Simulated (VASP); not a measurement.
# Mg15Ge8 (a cell with a defect) in VASP: single point with PBE

Aim: the single point of Mg15Ge8 (a cell with a defect) with PBE.

Everything below comes from runs of VASP 6.6.1. Logs are shortened: lines on timing, memory, paths and dates and some standing lists are left out, and cuts for length are marked.

**1. The cell of the first run**

The cell holds a defect, 23 atoms: a = 9.035 Å, b = 9.035 Å, c = 9.035 Å, α = 60.00°, β = 60.00°, γ = 60.00°.

**2. Single point, PBE**

File INCAR:

```
SYSTEM = Mg15Ge8
PREC = Accurate
ENCUT = 520
EDIFF = 1E-7
ISMEAR = -1
SIGMA = 0.05
LREAL = Auto
LASPH = .TRUE.
NELM = 80
ALGO = Normal
ISIF = 2
LWAVE = .FALSE.
LCHARG = .FALSE.
GGA = PE
NBANDS = 88
```

File KPOINTS:

```
regular mesh
0
G
  2 2 2
  0 0 0
```

File POSCAR:

```
Mg15Ge8
1.0
    0.0000000000      6.3885880000      6.3885880000
    6.3885880000      0.0000000000      6.3885880000
    6.3885880000      6.3885880000      0.0000000000
Ge Mg
8 15
Direct
    0.0058843989     -0.0032043074      0.0014621384
   -0.0002738477      0.0230161187      0.4990089359
   -0.0013998398      0.5070857598     -0.0117930597
   -0.0002791697      0.4791840544      0.4990223974
    0.5012456587      0.0047619286      0.0006043589
    0.5021111864     -0.0032067336      0.5052461514
    0.5012573201      0.4943208891      0.0006105418
    0.4890208134      0.5069952077      0.4979141713
    0.1189307403      0.1230504299      0.1307236435
    0.3723031599      0.3713777598      0.3799854522
    0.1321193353      0.1186786501      0.6314387467
    0.3681217195      0.3826972408      0.8674153037
    0.1189215833      0.6282325609      0.1307428183
    0.3723078558      0.8772707678      0.3799593118
    0.3785380275      0.8722266172      0.8779137894
    0.6368912035      0.1139240001      0.1362533474
    0.8662014987      0.3846368712      0.3654653423
    0.6314205111      0.1230551258      0.6182308986
    0.8806012377      0.3713545935      0.8716390069
    0.6235108603      0.6273113871      0.1228105491
    1.0616885922      0.6889772826      0.5613478283
    0.6314379641      0.6282313087      0.6182316030
    0.8805708711      0.8773764250      0.8716454246
```

Potentials or basis: VASP PAW PBE potentials, release 64 (Ge_d, Mg).

Started as:

```
$ cat potpaw_PBE.64/Ge_d/POTCAR potpaw_PBE.64/Mg/POTCAR > POTCAR
$ mpirun -np 1 vasp_std > vasp.out
```

OUTCAR:

```text
SYSTEM = Mg15Ge8
   PREC = Accurate
   ENCUT = 520
   EDIFF = 1E-7
   ISMEAR = -1
   LREAL = Auto
   LASPH = .TRUE.
   NELM = 80
   ISIF = 2
   GGA = PE

 ion  position               nearest neighbor table
   1  0.006  0.997  0.001-   9 2.72  13 2.72  16 2.72  11 2.73  15 2.75  23 2.76  19 2.76
   2  1.000  0.023  0.499-  21 2.58  11 2.67  17 2.68   9 2.73  18 2.73  14 2.75  23 2.75
   3  0.999  0.507  0.988-  12 2.73  23 2.73  19 2.73  20 2.77  17 2.78  13 2.84   9 2.84  21 3.21

   4  1.000  0.479  0.499-  21 2.58  11 2.67  17 2.68  13 2.73  22 2.73  10 2.75  19 2.75
   5  0.501  0.005  0.001-  20 2.78  15 2.79  12 2.79  23 2.80  14 2.80  16 2.81   9 2.82  18 2.82
[... 32 lines left out ...]
  22  0.631  0.628  0.618-   6 2.72   4 2.73   7 2.82   8 2.83  17 3.17  14 3.18  19 3.21  15 3.22
                            12 3.25
  23  0.881  0.877  0.872-   3 2.73   2 2.75   1 2.76   5 2.80  11 3.15  13 3.18  16 3.20  18 3.21
                            20 3.24  21 3.29

  LATTYP: Found a face centered cubic cell.
 ALAT       =    12.7771760000

  Lattice vectors:

 A1 = (   0.0000000000,   6.3885880000,   6.3885880000)
 A2 = (   6.3885880000,   0.0000000000,   6.3885880000)
 A3 = (   6.3885880000,   6.3885880000,   0.0000000000)

Analysis of symmetry for initial positions (statically):
=====================================================================
 Subroutine PRICEL returns:
 Original cell was already a primitive cell.

 Routine SETGRP: Setting up the symmetry group for a
 face centered cubic supercell.

 Subroutine GETGRP returns: Found  1 space group operations
 (whereof  1 operations were pure point group operations)
 out of a pool of 48 trial point group operations.

The static configuration has the point symmetry C_1 .

Analysis of symmetry for dynamics (positions and initial velocities):
=====================================================================
 Subroutine PRICEL returns:
 Original cell was already a primitive cell.

 Routine SETGRP: Setting up the symmetry group for a
 face centered cubic supercell.

 Subroutine GETGRP returns: Found  1 space group operations
 (whereof  1 operations were pure point group operations)
 out of a pool of 48 trial point group operations.

The dynamic configuration has the point symmetry C_1 .

 Subroutine INISYM returns: Found  1 space group operations
 (whereof  1 operations are pure point group operations),
 and found     1 'primitive' translations

[... 125 lines left out ...]
   ISIF   =      2    stress and relaxation
   ISYM   =      2    0-nonsym 1-usesym 2-fastsym
   POTIM  = 0.5000    time-step for ionic-motion
   TEBEG  =    0.0;   TEEND  =   0.0 temperature during run
   PSTRESS=    0.0 pullay stress
   NELECT =     142.0000    total number of electrons
   NUPDOWN=      -1.0000    fix difference up-down
   EMIN   =  10.00;   EMAX   =-10.00  energy-range for DOS
   EFERMI =   0.00;   METHOD = LEGACY
   ISMEAR =    -1;   SIGMA  =   0.05  broadening in eV -4-tet -1-fermi 0-gaus
   EFERMI_NEDOS =   21; number of points for ismear=-14 and -15
   IALGO  =     38    algorithm
   IMIX   =      4    mixing-type and parameters
     AMIX     =   0.40;   BMIX     =  1.00
     AMIX_MAG =   1.60;   BMIX_MAG =  1.00
  volume/ion in A,a.u.               =      22.67       153.01
  Fermi-wavevector in a.u.,A,eV,Ry     =   1.061099  2.005187 15.319234  1.125932
  Thomas-Fermi vector in A             =   2.196504
   LORBIT       =      0    0 simple, 1 ext, 2 COOP (PROOUT), +10 PAW based schemes
   GGA     = PE    functional components
   LHFCALC =     F    Hartree Fock is set to
   AEXX    =    0.0000 exact exchange contribution
   IVDW    =     0    specifies the selected vdW correction
   LEPSILON=     F    determine dielectric tensor
   LRPA    =     F    only Hartree local field effects (RPA)
 non-spin polarized calculation
  energy-cutoff  :      520.00
  volume of cell :      521.49
 maximum number of plane-waves:     14163
 NGX is ok and might be reduce to    70

 number of electron     141.9999978 magnetization

 Free energy of the ion-electron system (eV)
  ---------------------------------------------------
  ext. energy  EPLUGINS =         0.00000000
  ---------------------------------------------------
  free energy    TOTEN  =       -62.37149539 eV

  energy without entropy =      -62.28665145  energy(sigma->0) =      -62.32907342

 E-fermi :   3.0324     XC(G=0):  -8.9087

 val. band max:        2.9605485422   @ k =   0.0000   0.0000   0.5000
 cond. band min:       3.0564342909   @ k =   0.5000   0.0000   0.0000
 fundamental gap:      0.0958857486
 Fermi energy:         3.0324019866

 k-point     1 :       0.0000    0.0000    0.0000
  band No.  band energies     occupation
      1     -20.4992      2.00000
      2     -20.4981      2.00000
      3     -20.4965      2.00000
      4     -20.4965      2.00000
      5     -20.4947      2.00000
      6     -20.4937      2.00000
[... 677 lines left out ...]
     82       6.1923      0.00000
     83       7.0160      0.00000
 [bands above 83 left out]

------------------------ aborting loop because EDIFF is reached ----------------------------------------

  FORCE on cell =-STRESS in cart. coord.  units (eV):
  Direction    XX          YY          ZZ          XY          YZ          ZX
  --------------------------------------------------------------------------------------
  -------------------------------------------------------------------------------------
  Total        1.9621461     -0.0941730      1.9604154     -0.0043038      0.0013654      1.9436364
  in kB        6.0283338     -0.2893293      6.0230166     -0.0132227      0.0041949      5.9714659
  external PRESSURE =       3.9206737 kB  Pullay stress =       0.0000000 kB

 VOLUME and BASIS-vectors are now :
 -----------------------------------------------------------------------------
  energy-cutoff  :      520.00
  volume of cell :      521.49
      direct lattice vectors                 reciprocal lattice vectors
     0.000000000  6.388588000  6.388588000    -0.078264555  0.078264555  0.078264555
     6.388588000  0.000000000  6.388588000     0.078264555 -0.078264555  0.078264555
     6.388588000  6.388588000  0.000000000     0.078264555  0.078264555 -0.078264555

 POSITION                                       TOTAL-FORCE (eV/Angst)
 -----------------------------------------------------------------------------------
      6.37746      0.04693      6.40571        -0.007362     -0.004615      0.006960
      3.33500      9.57480      6.53388        -0.029349     -0.039786     -0.029355
      9.55281     12.69289      9.61921        -0.011809     -0.051212      0.011494
      6.24936      9.57485      9.44811         0.030523     -0.039013      0.031022
      0.03428      3.20611      3.23267         0.006940     -0.012877      0.007384
      9.59591      6.43559      9.57588         0.006874     -0.004454     -0.008010
[... 15 lines left out ...]
      7.96314      7.98362      8.04751         0.011253     -0.017930      0.014537
     11.17378     11.19419     11.23080         0.009076     -0.022392     -0.000147
 -----------------------------------------------------------------------------------
    total drift:                                0.001335      0.001267      0.002940

  FREE ENERGIE OF THE ION-ELECTRON SYSTEM (eV)
  ---------------------------------------------------
  free  energy   TOTEN  =       -62.3714953851 eV

  energy  without entropy=      -62.2866514471  energy(sigma->0) =      -62.32907342
```

Wall time 10 min (1 thread of Intel Xeon Platinum 8559C (Emerald Rapids), shared host); peak memory 0.78 GiB.

What came out:

* Free energy: -62.3715 eV
* Pressure: 0.4 GPa
* Largest force: 0.475 eV/Å
* Band gap on the k mesh: zero (bands 71 and 72 overlap by 0.61 eV)

Forces in eV/Å, atoms in the order of the input:
```
Ge  -0.007 -0.005  0.007
Ge  -0.029 -0.040 -0.029
Ge  -0.012 -0.051  0.011
Ge   0.031 -0.039  0.031
Ge   0.007 -0.013  0.007
Ge   0.007 -0.004 -0.008
Ge  -0.008 -0.014 -0.008
Ge   0.012 -0.052 -0.012
Mg  -0.011 -0.019 -0.015
Mg  -0.009 -0.023  0.001
Mg   0.001 -0.033  0.000
Mg   0.000  0.010  0.000
Mg   0.015 -0.019  0.011
Mg   0.000 -0.023  0.010
Mg   0.000 -0.038  0.001
Mg   0.000 -0.012 -0.001
Mg  -0.001 -0.017  0.000
Mg  -0.014 -0.018 -0.011
Mg   0.000 -0.023 -0.009
Mg   0.000 -0.004 -0.001
Mg  -0.002  0.475 -0.001
Mg   0.011 -0.018  0.015
Mg   0.009 -0.022  0.000
```

Stress tensor (GPa, compression positive):
```
 0.60  0.00  0.60
 0.00 -0.03  0.00
 0.60  0.00  0.60
```

Caveat: the k points lie up to 0.43 Å⁻¹ apart, too coarse for converged energies and pressures of a metal.

The gap in the log of VASP goes by the Fermi energy; the results here count the filled bands.